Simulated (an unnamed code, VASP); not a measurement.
Cu: VASP beside the unnamed code

INCAR

```
PREC = Accurate
ENCUT = 600
EDIFF = 1E-7
ISMEAR = 0
SIGMA = 0.1
LREAL = F
LASPH = T
NELM = 120
ALGO = Normal
ISIF = 3
LWAVE = F
LCHARG = F
GGA = PE
IVDW = 13
IBRION = 2
NSW = 100
EDIFFG = -0.002
GGA_COMPAT = F
NELMIN = 4
```

File KPOINTS:

```
Automatic mesh
0
Gamma
  20 20 20
```

The input POSCAR:

```
Cu
1.0
    0.0000000000      1.7850000000      1.7850000000
    1.7850000000      0.0000000000      1.7850000000
    1.7850000000      1.7850000000      0.0000000000
Cu
1
Direct
    0.0000000000      0.0000000000      0.0000000000
```

Input for the unnamed code:

```yaml
crystal:
  lattice:
    - [0.0, 1.785, 1.785]
    - [1.785, 0.0, 1.785]
    - [1.785, 1.785, 0.0]
  atoms:
    - { symbol: Cu, position: [0.0, 0.0, 0.0] }
basis:
  ecutwfc: 420
kpoints:
  mp_grid: { grid: [20, 20, 20] }
hamiltonian:
  xc: pbe
  dispersion: d4
  pseudopotentials: { kind: paw, paw: { folder: soft_1 } }
scf:
  occupations: { method: gaussian, width: 0.1 }
output:
  forces: true
  stress: true
  eigenvalues: true
  write_density: true
  write_potential: true
  elf: true
  volumetric_format: npy
relax:
  adjacent_minimum: "off"
  f_tol: 0.002
  max_steps: 80
  cell: { stress_tol: 0.02 }
```

Alike in both runs: task relaxation of cell and atoms; functional PBE; dispersion D4; k mesh 20 × 20 × 20; occupations gaussian, width 0.1 eV; no spin polarisation.

|  | VASP | unnamed code |
| --- | --- | --- |
| version | VASP 6.6.1 | unnamed code |
| potentials or method | VASP PAW PBE potentials, release 64 (Cu) | scalar-relativistic, plane waves, PAW |
| plane-wave cutoff (eV) | 600 | 420 |
| valence electrons in the cell | 11 | 19 |

```csv
,VASP,unnamed code,unnamed code less VASP
"gap on the k mesh at the Fermi level, each at its own relaxed structure (eV)",none,none,-
relaxed volume (Å³/atom),11.45,11.40,-0.049
relaxed length of the cell vector where the two differ most in proportion (Å),2.530,2.526,-0.0036
```

A gap of «none» marks a metal or a gap that the smearing closes. VASP's potentials hold 11 valence electrons a cell and the unnamed code's 19, so a difference there can come from the potentials and not from the codes.

How long it took:

|  | VASP | unnamed code |
| --- | --- | --- |
| wall time | not given | 6.6 s |
| run on | 1 core | 8 threads |
| processor | Intel Xeon 8481C | Intel Xeon at 2.5 GHz (Skylake/Cascade Lake) |
| launch command | `mpirun -np 1 vasp_std > vasp.out` | `dft run input.yaml --threads 8 --pin off --max-ram 24576MiB --backend cpu --events-out ev --progress --plain --runs-dir out` |

Each time is that of a single run on a host shared with other jobs, which can slow it. The unnamed code's time covers its whole relaxation, of 4 steps. The unnamed code was a development build.
